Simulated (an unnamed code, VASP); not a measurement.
AlN: VASP beside the unnamed code

```
Al N
1.0
     0.00000    2.17105    2.17105
     2.17105    0.00000    2.17105
     2.17105    2.17105    0.00000
Al N
1 1
Direct
  0.00000 0.00000 0.00000
  0.25000 0.25000 0.25000
```

Alike in both runs: functional LDA; k mesh 10 × 10 × 10; occupations gaussian, width 0.02 eV; no spin polarisation.

The unnamed code relaxed the structure, and its values are those at the end. VASP's run is a single point on that final structure, the one shown.

|  | VASP | unnamed code |
| --- | --- | --- |
| version | VASP 6.6.1 | unnamed code |
| potentials or method | VASP PAW LDA potentials, release 64 (Al, N), cutoff 600 eV | scalar-relativistic, plane waves, PAW |
| valence electrons in the cell | 8 | 8 |

The unnamed code gave:

| Item | Value |
| --- | --- |
| gap on the k mesh at the Fermi level (eV) | 3.25 |
| least direct gap on the mesh (eV) | 4.39 |
| pressure (GPa) | 0.0 |

**Question.** Which values does VASP return?

**Answer.** gap on the k mesh at the Fermi level (eV): 3.23; least direct gap on the mesh (eV): 4.39; pressure (GPa): 0.6.

LDA's correlation is that of Perdew and Zunger in VASP and of Perdew and Wang (1992) in the unnamed code.

Time and hardware:

|  | VASP | unnamed code |
| --- | --- | --- |
| wall time | not given | 0.95 s |
| run on | 1 core | 4 threads |
| processor | AMD EPYC 9R45 (Zen 5) | AMD EPYC 9R45 (Zen 5) |
| launch command | `mpirun -np 1 vasp_std > vasp.out` | `dft run input.yaml --threads 4 --pin off --max-ram 10240MiB --backend cpu --events-out ev --progress --plain --runs-dir out` |

Each run was timed once on a host shared with other jobs, which can slow it. The unnamed code's time covers its whole relaxation, of 7 steps. The unnamed code was a development build.
